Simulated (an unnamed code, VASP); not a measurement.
# One calculation of TiN, two programs

```xyz
2
Lattice="0.0000 2.0863 2.0863 2.0863 0.0000 2.0863 2.0863 2.0863 0.0000" Properties=species:S:1:pos:R:3 pbc="T T T"
Ti    0.0000    0.0000    0.0000
N     2.0863    2.0863    2.0863
```

Alike in both runs: functional LDA; k mesh 8 × 8 × 8; occupations gaussian, width 0.1 eV; no spin polarisation.

The unnamed code relaxed the structure, and its values are those at the end. VASP's run is a single point on that final structure, the one shown.

|  | VASP | unnamed code |
| --- | --- | --- |
| version | VASP 6.6.1 | unnamed code |
| potentials or method | VASP PAW LDA potentials, release 64 (Ti_sv, N), cutoff 600 eV | scalar-relativistic, plane waves, PAW |
| valence electrons in the cell | 17 | 17 |

```tsv
	VASP	unnamed code	unnamed code less VASP
gap on the k mesh at the Fermi level (eV)	none	none	-
pressure (GPa)	1.0	0.0	-0.96
```

LDA's correlation is that of Perdew and Zunger in VASP and of Perdew and Wang (1992) in the unnamed code. A gap of «none» marks a metal or a gap that the smearing closes.

How long it took:

- unnamed code: 1.2 s of wall time on 4 threads of an AMD EPYC 7R43 (Zen 3), started by `dft run input.yaml --threads 4 --pin off --max-ram 10240MiB --backend cpu --events-out ev --progress --plain --runs-dir out`.

Each time is that of a single run on a shared host, so it is rough. The unnamed code's time covers its whole relaxation, of 4 steps. The unnamed code was a development build. These times show the scale of the cost.
